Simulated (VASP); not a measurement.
# Mn (P6/mmm) in VASP: notebook, part 2 of 2

VASP 6.6.1. The steps go on from the part before.

## 4. Single point, BLYP (11.19 Å³/atom)

Contents of INCAR:

```
SYSTEM = Mn
AGGAC = 1.0
AGGAX = 1.0
ALDAC = 0.0
ALDAX = 1.0
ALGO = Normal
EDIFF = 1E-7
ENCUT = 520
GGA = B5
ISIF = 2
ISMEAR = -1
LASPH = .True.
LCHARG = .True.
LELF = .True.
LREAL = .False.
LVHAR = .True.
LWAVE = .False.
NBANDS = 26
NELM = 100
PREC = Accurate
SIGMA = 0.1
```

Contents of KPOINTS:

```
k-points
0
Gamma
  10 10 14
  0 0 0
```

Contents of POSCAR:

```
Mn
1.0
    3.9472164374      0.0000000000      0.0000000000
   -1.9736082187      3.4183897090      0.0000000000
    0.0000000000      0.0000000000      2.4889000761
Mn
3
Direct
    1.0000000000      0.0000000000      0.0000000000
    0.3333333333      0.6666666667      0.5000000000
    0.6666666667      0.3333333333      0.5000000000
```

Potentials or basis: VASP PAW PBE potentials, release 64 (Mn_pv).

Launch:

```sh
$ cat potpaw_PBE.64/Mn_pv/POTCAR > POTCAR
$ mpirun -np 1 vasp_std > vasp.out
```

OUTCAR:

```text
SYSTEM = Mn
   EDIFF = 1E-7
   ENCUT = 520
   GGA = B5
   ISIF = 2
   ISMEAR = -1
   LASPH = .True.
   LREAL = .False.
   NELM = 100
   PREC = Accurate

 ion  position               nearest neighbor table
   1  0.000  0.000  0.000-   2 2.60   3 2.60   2 2.60   3 2.60   2 2.60   2 2.60   3 2.60   3 2.60
                             3 2.60   3 2.60   2 2.60   2 2.60
   2  0.333  0.667  0.500-   3 2.28   3 2.28   3 2.28   1 2.60   1 2.60   1 2.60   1 2.60   1 2.60
                             1 2.60
   3  0.667  0.333  0.500-   2 2.28   2 2.28   2 2.28   1 2.60   1 2.60   1 2.60   1 2.60   1 2.60
                             1 2.60

  LATTYP: Found a hexagonal cell.
 ALAT       =     3.9472164374
 C/A-ratio  =     0.6305456302

  Lattice vectors:

 A1 = (   3.9472164374,   0.0000000000,   0.0000000000)
 A2 = (  -1.9736082187,   3.4183897090,   0.0000000000)
 A3 = (   0.0000000000,   0.0000000000,   2.4889000761)

Analysis of symmetry for initial positions (statically):
=====================================================================
 Subroutine PRICEL returns:
 Original cell was already a primitive cell.

 Routine SETGRP: Setting up the symmetry group for a
 hexagonal supercell.
[... 168 lines left out ...]

 E-fermi :  10.3489     XC(G=0): -13.1765

 val. band max:       10.3246608509   @ k =   0.2000   0.0000   0.2143
 cond. band min:      10.3600609707   @ k =   0.5000   0.0000   0.2857
 fundamental gap:      0.0354001198
 Fermi energy:        10.3488591812

 k-point     1 :       0.0000    0.0000    0.0000
  band No.  band energies     occupation
      1     -37.6879      2.00000
      2     -37.6879      2.00000
      3     -37.3717      2.00000
      4     -37.3716      2.00000
      5     -37.2882      2.00000
      6     -37.1236      2.00000
[... 685 lines left out ...]
     25      12.0848      0.00000
     26      12.3363      0.00000

 [... further k-points ...]

------------------------ aborting loop because EDIFF is reached ----------------------------------------

  FORCE on cell =-STRESS in cart. coord.  units (eV):
  Direction    XX          YY          ZZ          XY          YZ          ZX
  --------------------------------------------------------------------------------------
  -------------------------------------------------------------------------------------
  Total        0.0434147      0.0434147     -0.0035691      0.0000000     -0.0000000      0.0000000
  in kB        2.0712253      2.0712253     -0.1702759      0.0000000     -0.0000000      0.0000000
  external PRESSURE =       1.3240582 kB  Pullay stress =       0.0000000 kB

 VOLUME and BASIS-vectors are now :
 -----------------------------------------------------------------------------
  energy-cutoff  :      520.00
  volume of cell :       33.58
      direct lattice vectors                 reciprocal lattice vectors
     3.947216437  0.000000000  0.000000000     0.253343088  0.146267700  0.000000000
    -1.973608219  3.418389709  0.000000000     0.000000000  0.292535400  0.000000000
     0.000000000  0.000000000  2.488900076     0.000000000  0.000000000  0.401783908

 POSITION                                       TOTAL-FORCE (eV/Angst)
 -----------------------------------------------------------------------------------
      0.00000      0.00000      0.00000        -0.000000      0.000000      0.000000
     -0.00000      2.27893      1.24445        -0.000000     -0.000000      0.000000
      1.97361      1.13946      1.24445         0.000000      0.000000      0.000000
 -----------------------------------------------------------------------------------
    total drift:                               -0.000000      0.000000      0.000000

  FREE ENERGIE OF THE ION-ELECTRON SYSTEM (eV)
  ---------------------------------------------------
  free  energy   TOTEN  =       -23.2971014836 eV

  energy  without entropy=      -23.1754046590  energy(sigma->0) =      -23.23625307
```

stdout:

```text
POSCAR found type information on POSCAR Mn
 POSCAR found :  1 types and       3 ions
 scaLAPACK will be used
 -----------------------------------------------------------------------------
|                                                                             |
|                                                                             |
|     You enforced a specific xc type in the INCAR file but a different       |
|     I HOPE YOU KNOW WHAT YOU ARE DOING!                                     |
|                                                                             |
 -----------------------------------------------------------------------------

 LDA part: xc-table for (Slater(with rela. corr.)+VWN5), standard interpolation
 POSCAR, INCAR and KPOINTS ok, starting setup
 FFT: planning ... GRIDC
 FFT: planning ... GRID_SOFT
 FFT: planning ... GRID
 WAVECAR not read
 entering main loop
```

Wall time 60 s (1 thread of Intel Xeon 6975P-C (Granite Rapids), shared host); peak memory 0.19 GiB.

What came out:

| Quantity | Value |
| --- | --- |
| Free energy | -23.2971 eV |
| Pressure | 0.1 GPa |
| Band gap on the k mesh | zero (an odd number of electrons rules out a gap without spin polarisation) |

Stress tensor (GPa, compression positive):
```
 0.21  0.00  0.00
 0.00  0.21  0.00
 0.00  0.00 -0.02
```

Levels at points of the mesh, in eV from the Fermi level:
```
           k point  band 17  band 18  band 19  band 20  band 21  band 22
(0.00, 0.00, 0.00)    -1.06    -0.53    -0.53    -0.12    -0.12    -0.03
(0.50, 0.00, 0.00)    -1.05    -0.94     0.03     0.10     1.11     1.30
(0.00, 0.00, 0.50)    -0.71    -0.55    -0.55     1.29     1.29     1.66
(0.50, 0.00, 0.50)    -0.69    -0.60     0.03     0.37     1.09     1.44
```

Caveat: the PAW data sets were made with another functional, which shifts forces and pressure a little; the run has no spin polarisation. Spin polarisation is off, so any magnetic state and its effect on volume and gap are missing.

## 5. Single point, BLYP (11.64 Å³/atom)

This run uses another cell than the first one, of 11.64 Å³/atom.

Contents of INCAR:

```
PREC = Accurate ; ENCUT = 520
EDIFF = 1E-6 ; ISMEAR = -1
SIGMA = 0.1 ; LREAL = False
LASPH = True ; NELM = 80
ALGO = Normal ; ISIF = 2
LWAVE = False ; LCHARG = False
GGA = B5 ; ALDAX = 1.0
AGGAX = 1.0 ; AGGAC = 1.0
ALDAC = 0.0 ; NBANDS = 26
```

Contents of KPOINTS:

```
regular mesh
0
Gamma
  10 10 14
```

Contents of POSCAR:

```
Mn
1.0
    3.9991594524      0.0000000000      0.0000000000
   -1.9995797262      3.4633736796      0.0000000000
    0.0000000000      0.0000000000      2.5216525173
Mn
3
Direct
    1.0000000000      0.0000000000      0.0000000000
    0.3333333333      0.6666666667      0.5000000000
    0.6666666667      0.3333333333      0.5000000000
```

Potentials or basis: VASP PAW PBE potentials, release 64 (Mn_pv).

Launch:

```sh
$ cat potpaw_PBE.64/Mn_pv/POTCAR > POTCAR
$ mpirun -np 1 vasp_std > vasp.out
```

OUTCAR:

```text
PREC = Accurate
   ENCUT = 520
   EDIFF = 1E-6
   ISMEAR = -1
   LREAL = False
   LASPH = True
   NELM = 80
   ISIF = 2
   GGA = B5

 ion  position               nearest neighbor table
   1  0.000  0.000  0.000-   2 2.63   3 2.63   2 2.63   3 2.63   3 2.63   3 2.63   2 2.63   2 2.63
                             3 2.63   3 2.63   2 2.63   2 2.63
   2  0.333  0.667  0.500-   3 2.31   3 2.31   3 2.31   1 2.63   1 2.63   1 2.63   1 2.63   1 2.63
                             1 2.63
   3  0.667  0.333  0.500-   2 2.31   2 2.31   2 2.31   1 2.63   1 2.63   1 2.63   1 2.63   1 2.63
                             1 2.63

  LATTYP: Found a hexagonal cell.
 ALAT       =     3.9991594524
 C/A-ratio  =     0.6305456302

  Lattice vectors:

 A1 = (   3.9991594524,   0.0000000000,   0.0000000000)
 A2 = (  -1.9995797262,   3.4633736796,   0.0000000000)
 A3 = (   0.0000000000,   0.0000000000,   2.5216525173)

Analysis of symmetry for initial positions (statically):
=====================================================================
 Subroutine PRICEL returns:
 Original cell was already a primitive cell.

 Routine SETGRP: Setting up the symmetry group for a
 hexagonal supercell.

 Subroutine GETGRP returns: Found 24 space group operations
 (whereof 24 operations were pure point group operations)
 out of a pool of 24 trial point group operations.

The static configuration has the point symmetry D_6h.

Analysis of symmetry for dynamics (positions and initial velocities):
=====================================================================
 Subroutine PRICEL returns:
 Original cell was already a primitive cell.

 Routine SETGRP: Setting up the symmetry group for a
 hexagonal supercell.

 Subroutine GETGRP returns: Found 24 space group operations
 (whereof 24 operations were pure point group operations)
 out of a pool of 24 trial point group operations.

The dynamic configuration has the point symmetry D_6h.

[... 116 lines left out ...]
   EFERMI_NEDOS =   21; number of points for ismear=-14 and -15
   IALGO  =     38    algorithm
   IMIX   =      4    mixing-type and parameters
     AMIX     =   0.40;   BMIX     =  1.00
     AMIX_MAG =   1.60;   BMIX_MAG =  1.00
  volume/ion in A,a.u.               =      11.64        78.56
  Fermi-wavevector in a.u.,A,eV,Ry     =   1.698421  3.209550 39.247811  2.884633
  Thomas-Fermi vector in A             =   2.778923
   LORBIT       =      0    0 simple, 1 ext, 2 COOP (PROOUT), +10 PAW based schemes
   GGA     = B5    functional components
   LHFCALC =     F    Hartree Fock is set to
   AEXX    =    0.0000 exact exchange contribution
   IVDW    =     0    specifies the selected vdW correction
   LEPSILON=     F    determine dielectric tensor
   LRPA    =     F    only Hartree local field effects (RPA)
 non-spin polarized calculation
  energy-cutoff  :      520.00
  volume of cell :       34.93
 maximum number of plane-waves:       963
 NGX is ok and might be reduce to    30
   NGX = 15   NGY = 15   NGZ =  9

 number of electron      38.9999997 magnetization

 Free energy of the ion-electron system (eV)
  ---------------------------------------------------
  ext. energy  EPLUGINS =         0.00000000
  ---------------------------------------------------
  free energy    TOTEN  =       -23.26053016 eV

  energy without entropy =      -23.13101862  energy(sigma->0) =      -23.19577439

 E-fermi :   9.8196     XC(G=0): -12.9481

 val. band max:        9.8140300188   @ k =   0.5000  -0.0000   0.5000
 cond. band min:       9.8215100163   @ k =   0.3000   0.1000   0.0000
 fundamental gap:      0.0074799975
 Fermi energy:         9.8196033865

 k-point     1 :       0.0000    0.0000    0.0000
  band No.  band energies     occupation
      1     -38.1659      2.00000
      2     -38.1659      2.00000
      3     -37.8804      2.00000
      4     -37.8804      2.00000
      5     -37.8178      2.00000
      6     -37.6737      2.00000
[... 685 lines left out ...]
     25      11.4608      0.00000
     26      11.7011      0.00000

 [... further k-points ...]

------------------------ aborting loop because EDIFF is reached ----------------------------------------

  FORCE on cell =-STRESS in cart. coord.  units (eV):
  Direction    XX          YY          ZZ          XY          YZ          ZX
  --------------------------------------------------------------------------------------
  -------------------------------------------------------------------------------------
  Total       -1.9039958     -1.9039958     -1.7845458      0.0000000      0.0000000     -0.0000000
  in kB      -87.3420268    -87.3420268    -81.8624947      0.0000000      0.0000000     -0.0000000
  external PRESSURE =     -85.5155161 kB  Pullay stress =       0.0000000 kB

 VOLUME and BASIS-vectors are now :
 -----------------------------------------------------------------------------
  energy-cutoff  :      520.00
  volume of cell :       34.93
      direct lattice vectors                 reciprocal lattice vectors
     3.999159452  0.000000000  0.000000000     0.250052545  0.144367904  0.000000000
    -1.999579726  3.463373680  0.000000000     0.000000000  0.288735809  0.000000000
     0.000000000  0.000000000  2.521652517     0.000000000  0.000000000  0.396565345

 POSITION                                       TOTAL-FORCE (eV/Angst)
 -----------------------------------------------------------------------------------
      0.00000      0.00000      0.00000        -0.000000      0.000000      0.000000
     -0.00000      2.30892      1.26083         0.000000     -0.000000     -0.000000
      1.99958      1.15446      1.26083        -0.000000     -0.000000      0.000000
 -----------------------------------------------------------------------------------
    total drift:                               -0.000000      0.000000      0.000000

  FREE ENERGIE OF THE ION-ELECTRON SYSTEM (eV)
  ---------------------------------------------------
  free  energy   TOTEN  =       -23.2605301603 eV

  energy  without entropy=      -23.1310186151  energy(sigma->0) =      -23.19577439
```

Wall time 58 s (1 thread of Intel Xeon 6975P-C (Granite Rapids), shared host); peak memory 0.19 GiB.

Results:

* Free energy: -23.2605 eV
* Pressure: -8.6 GPa
* Band gap on the k mesh: zero (an odd number of electrons rules out a gap without spin polarisation)

Caveat: the cell stands under tension; the PAW data sets were made with another functional, which shifts forces and pressure a little; the run has no spin polarisation. Spin polarisation is off, so any magnetic state and its effect on volume and gap are missing.

## 6. Single point, BLYP (12.09 Å³/atom)

This run uses another cell than the first one, of 12.09 Å³/atom.

Contents of INCAR:

```
SYSTEM = Mn
PREC = Accurate
ENCUT = 520
EDIFF = 1E-6
ISMEAR = -1
SIGMA = 0.1
LREAL = .False.
LASPH = .True.
NELM = 100
ALGO = Normal
ISIF = 2
LWAVE = .False.
LCHARG = .False.
GGA = B5
ALDAX = 1.0
AGGAX = 1.0
AGGAC = 1.0
ALDAC = 0.0
NBANDS = 26
```

Contents of KPOINTS:

```
regular mesh
0
Gamma
  10 10 14
  0 0 0
```

Contents of POSCAR:

```
Mn
1.0
    4.0497870985      0.0000000000      0.0000000000
   -2.0248935492      3.5072185073      0.0000000000
    0.0000000000      0.0000000000      2.5535755583
Mn
3
Direct
    1.0000000000      0.0000000000      0.0000000000
    0.3333333333      0.6666666667      0.5000000000
    0.6666666667      0.3333333333      0.5000000000
```

Potentials or basis: VASP PAW PBE potentials, release 64 (Mn_pv).

Launch:

```sh
$ cat potpaw_PBE.64/Mn_pv/POTCAR > POTCAR
$ mpirun -np 1 vasp_std > vasp.out
```

OUTCAR:

```text
SYSTEM = Mn
   PREC = Accurate
   ENCUT = 520
   EDIFF = 1E-6
   ISMEAR = -1
   LREAL = .False.
   LASPH = .True.
   NELM = 100
   ISIF = 2
   GGA = B5

 ion  position               nearest neighbor table
   1  0.000  0.000  0.000-   2 2.66   3 2.66   2 2.66   3 2.66   3 2.66   3 2.66   2 2.66   2 2.66
                             3 2.66   3 2.66   2 2.66   2 2.66
   2  0.333  0.667  0.500-   3 2.34   3 2.34   3 2.34   1 2.66   1 2.66   1 2.66   1 2.66   1 2.66
                             1 2.66
   3  0.667  0.333  0.500-   2 2.34   2 2.34   2 2.34   1 2.66   1 2.66   1 2.66   1 2.66   1 2.66
                             1 2.66

  LATTYP: Found a hexagonal cell.
[... 893 lines left out ...]
  --------------------------------------------------------------------------------------
  -------------------------------------------------------------------------------------
  Total       -3.6299158     -3.6299158     -3.3561397     -0.0000000      0.0000000      0.0000000
  in kB     -160.3479477   -160.3479477   -148.2541569     -0.0000000      0.0000000      0.0000000
  external PRESSURE =    -156.3166841 kB  Pullay stress =       0.0000000 kB

 VOLUME and BASIS-vectors are now :
 -----------------------------------------------------------------------------
  energy-cutoff  :      520.00
  volume of cell :       36.27
      direct lattice vectors                 reciprocal lattice vectors
     4.049787099  0.000000000  0.000000000     0.246926561  0.142563116  0.000000000
    -2.024893549  3.507218507  0.000000000     0.000000000  0.285126233  0.000000000
     0.000000000  0.000000000  2.553575558     0.000000000  0.000000000  0.391607758

 POSITION                                       TOTAL-FORCE (eV/Angst)
 -----------------------------------------------------------------------------------
      0.00000      0.00000      0.00000         0.000000      0.000000      0.000000
     -0.00000      2.33815      1.27679        -0.000000      0.000000     -0.000000
      2.02489      1.16907      1.27679         0.000000     -0.000000      0.000000
 -----------------------------------------------------------------------------------
    total drift:                               -0.000000      0.000000      0.000000

  FREE ENERGIE OF THE ION-ELECTRON SYSTEM (eV)
  ---------------------------------------------------
  free  energy   TOTEN  =       -23.1576309677 eV

  energy  without entropy=      -23.0199842147  energy(sigma->0) =      -23.08880759
```

OSZICAR:

```text
N       E                     dE             d eps       ncg     rms          rms(c)
DAV:   1     0.437843952626E+03    0.43784E+03   -0.22896E+04  6016   0.202E+03
DAV:   2    -0.332774502261E+01   -0.44117E+03   -0.43157E+03  5834   0.551E+02
DAV:   3    -0.270226007296E+02   -0.23695E+02   -0.22726E+02  6310   0.143E+02
DAV:   4    -0.276111003120E+02   -0.58850E+00   -0.58376E+00  6394   0.226E+01
DAV:   5    -0.276212875350E+02   -0.10187E-01   -0.10183E-01  6322   0.316E+00    0.192E+01
DAV:   6    -0.244401560556E+02    0.31811E+01   -0.44926E+01  6150   0.632E+01    0.164E+01
DAV:   7    -0.330328582427E+02   -0.85927E+01   -0.69102E+01  7486   0.681E+01    0.432E+01
DAV:   8    -0.231904442711E+02    0.98424E+01   -0.48972E+01  7016   0.327E+01    0.326E+00
DAV:   9    -0.231847369635E+02    0.57073E-02   -0.48764E-01  6070   0.563E+00    0.173E+00
DAV:  10    -0.231600415589E+02    0.24695E-01   -0.16821E-01  6394   0.336E+00    0.796E-01
DAV:  11    -0.231579305877E+02    0.21110E-02   -0.83073E-03  5998   0.103E+00    0.268E-01
DAV:  12    -0.231576796224E+02    0.25097E-03   -0.10221E-03  6492   0.300E-01    0.128E-01
DAV:  13    -0.231576427904E+02    0.36832E-04   -0.91518E-05  6130   0.843E-02    0.397E-02
DAV:  14    -0.231576315055E+02    0.11285E-04   -0.36101E-05  6278   0.542E-02    0.141E-02
DAV:  15    -0.231576309677E+02    0.53778E-06   -0.18747E-06  3578   0.145E-02
   1 F= -.23157631E+02 E0= -.23088808E+02  d E =-.137647E+00
```

Wall time 58 s (1 thread of Intel Xeon 6975P-C (Granite Rapids), shared host); peak memory 0.19 GiB.

What came out:

```
Free energy            : -23.1576 eV
Pressure               : -15.6 GPa
Band gap on the k mesh : zero (an odd number of electrons rules out a gap without spin polarisation)
```

Levels at points of the mesh, in eV from the Fermi level:
```
           k point  band 15  band 16  band 17  band 18  band 19  band 20  band 21  band 22  band 23  band 24
(0.00, 0.00, 0.00)    -1.83    -1.49    -0.96    -0.47    -0.47    -0.10    -0.10    -0.02    -0.02     1.62
(0.50, 0.00, 0.00)    -1.98    -1.25    -0.96    -0.84     0.03     0.09     0.98     1.16     1.19     1.19
(0.00, 0.00, 0.50)    -2.50    -0.66    -0.66    -0.48    -0.48     1.15     1.15     1.48     1.48     1.96
(0.50, 0.00, 0.50)    -1.72    -1.11    -0.65    -0.53    -0.03     0.32     0.99     1.29     1.43     1.84
```

Caveat: the cell stands under tension; the PAW data sets were made with another functional, which shifts forces and pressure a little; the run has no spin polarisation. Spin polarisation is off, so any magnetic state and its effect on volume and gap are missing.

## 7. Overview

| cell | k mesh | gap on the mesh (eV) | pressure (GPa) |
| --- | --- | --- | --- |
| a = 3.947, b = 3.947, c = 2.489 Å, angles 90.0, 90.0, 120.0°, 3 atoms | 9 × 9 × 13 | none | 0.2 |
| a = 3.839, b = 3.839, c = 2.421 Å, angles 90.0, 90.0, 120.0°, 3 atoms | 10 × 10 × 14 | none | 24.9 |
| a = 3.947, b = 3.947, c = 2.489 Å, angles 90.0, 90.0, 120.0°, 3 atoms | 10 × 10 × 14 | none | 0.1 |
| a = 3.999, b = 3.999, c = 2.522 Å, angles 90.0, 90.0, 120.0°, 3 atoms | 10 × 10 × 14 | none | -8.6 |
| a = 4.050, b = 4.050, c = 2.554 Å, angles 90.0, 90.0, 120.0°, 3 atoms | 10 × 10 × 14 | none | -15.6 |

Alike in all rows: task single point; level BLYP; potentials or basis VASP PAW PBE potentials, release 64 (Mn_pv); no spin polarisation; cutoff (eV) 520; smearing fermi-dirac 0.1 eV.

Caveats: the PAW data sets were made with another functional, which shifts forces and pressure a little; the run has no spin polarisation; the cell stands under tension (at least some runs); the cell stands under pressure (at least some runs).

Total energies depend on the potentials used, so only differences within one code and one set of settings carry meaning.
